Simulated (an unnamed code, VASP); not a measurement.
**SnO: VASP beside the unnamed code**

INCAR

```
PREC     = Accurate       # precision mode
ENCUT    = 520            # plane-wave cutoff, eV
EDIFF    = 1E-7           # SCF threshold, eV
ISMEAR   = 0              # smearing method
SIGMA    = 0.15           # smearing width, eV
LREAL    = False          # projectors in reciprocal space
LASPH    = True           # aspherical terms in the spheres
NELM     = 60             # most SCF steps
ALGO     = Normal         # electronic algorithm
ISIF     = 2              # what is computed and relaxed
LWAVE    = False          # write WAVECAR
LCHARG   = False          # write CHGCAR
NBANDS   = 28             # bands
```

File KPOINTS:

```
Automatic mesh
0
Gamma
  10 10 8
```

The input POSCAR:

```
SnO
1.0
    3.7657594054      0.0000000000      0.0000000000
    0.0000000000      3.7657594054      0.0000000000
    0.0000000000      0.0000000000      4.7726000000
Sn O
2 2
Direct
    0.0000000000      0.5000000000      0.2455950842
    0.5000000000      0.0000000000      0.7544049158
    0.0000000000      0.0000000000      0.0000000000
    0.5000000000      0.5000000000      0.0000000000
```

Input for the unnamed code:

```yaml
crystal:
  lattice:
    - [3.7657594054, 0.0, 0.0]
    - [0.0, 3.7657594054, 0.0]
    - [0.0, 0.0, 4.7726]
  atoms:
    - { symbol: Sn, position: [0.0, 0.5, 0.2455950842] }
    - { symbol: Sn, position: [0.5, 0.0, 0.7544049158] }
    - { symbol: O, position: [0.0, 0.0, 0.0] }
    - { symbol: O, position: [0.5, 0.5, 0.0] }
basis:
  ecutwfc: 520.0
kpoints:
  mp_grid: { grid: [10, 10, 8] }
hamiltonian:
  xc: lda
  pseudopotentials: { kind: paw, paw: { folder: soft_1 } }
scf:
  occupations: { method: gaussian, width: 0.15 }
output:
  forces: true
  stress: true
  eigenvalues: true
```

Alike in both runs: task single point; functional LDA; k mesh 10 × 10 × 8; occupations gaussian, width 0.15 eV; no spin polarisation.

```csv
,VASP,unnamed code
version,VASP 6.6.1,unnamed code
potentials or method,"VASP PAW LDA potentials, release 64 (Sn_d, O), cutoff 520 eV","scalar-relativistic, plane waves, PAW"
valence electrons in the cell,40,40
```

```csv
,VASP,unnamed code,unnamed code less VASP
gap on the k mesh at the Fermi level (eV),none,none,-
pressure (GPa),-1.7,-2.2,-0.48
"traceless stress, the component that is largest in VASP (GPa)",-1.00,-1.01,-0.014
rms of the force components (eV/Å),0.132,0.187,+0.0551
```

LDA's correlation is that of Perdew and Zunger in VASP and of Perdew and Wang (1992) in the unnamed code. Atom by atom the forces differ by 0.055 eV/Å (rms over components). A gap of «none» marks a metal or a gap that the smearing closes.

Run times:

- unnamed code: 14 s of wall time on 1 thread of an AMD EPYC 7R43 (Zen 3), started by `dft run input.yaml --threads 1 --pin off --max-ram 2048MiB --backend cpu --events-out ev --progress --plain --runs-dir out`.

Each time is that of a single run on a host shared with other jobs, which can slow it. A run may also have computed things that aren't shown. The unnamed code was a development build.
